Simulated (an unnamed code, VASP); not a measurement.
## One calculation of Os, two programs

```
CELL_PARAMETERS angstrom
2.71647 0.00000 0.00000
-1.35824 2.35253 0.00000
0.00000 0.00000 4.28681
ATOMIC_POSITIONS crystal
Os 0.33333 0.66667 0.25000
Os 0.66667 0.33333 0.75000
```

Alike in both runs: functional LDA; k mesh 20 × 20 × 12; occupations fermi-dirac, width 0.05 eV; no spin polarisation.

The unnamed code relaxed the structure, and its values are those at the end. VASP's run is a single point on that final structure, the one shown.

|  | VASP | unnamed code |
| --- | --- | --- |
| version | VASP 6.6.1 | unnamed code |
| potentials or method | VASP PAW LDA potentials, release 64 (Os) | PAW with the unnamed code's default frozen-core files, scalar-relativistic |
| plane-wave cutoff (eV) | 520 | 420 |
| valence electrons in the cell | 16 | 32 |

```csv
,VASP,unnamed code,unnamed code less VASP
pressure (GPa),1.0,0.0,-0.98
```

LDA's correlation is that of Perdew and Zunger in VASP and of Perdew and Wang (1992) in the unnamed code. VASP's potentials hold 16 valence electrons a cell and the unnamed code's 32, so a difference there can come from the potentials and not from the codes.

Neither program's run includes spin-orbit coupling.

How long it took:

- unnamed code: 27 s of wall time on 1 thread of an Intel Xeon Platinum 8488C (Sapphire Rapids), started by `dft run input.yaml --threads 1 --pin off --max-ram 3072MiB --backend cpu --events-out ev --progress --plain --runs-dir out`.

Each run was timed once on a host shared with other jobs, which can slow it. The unnamed code's time covers its whole relaxation, of 5 steps. The unnamed code was a development build.
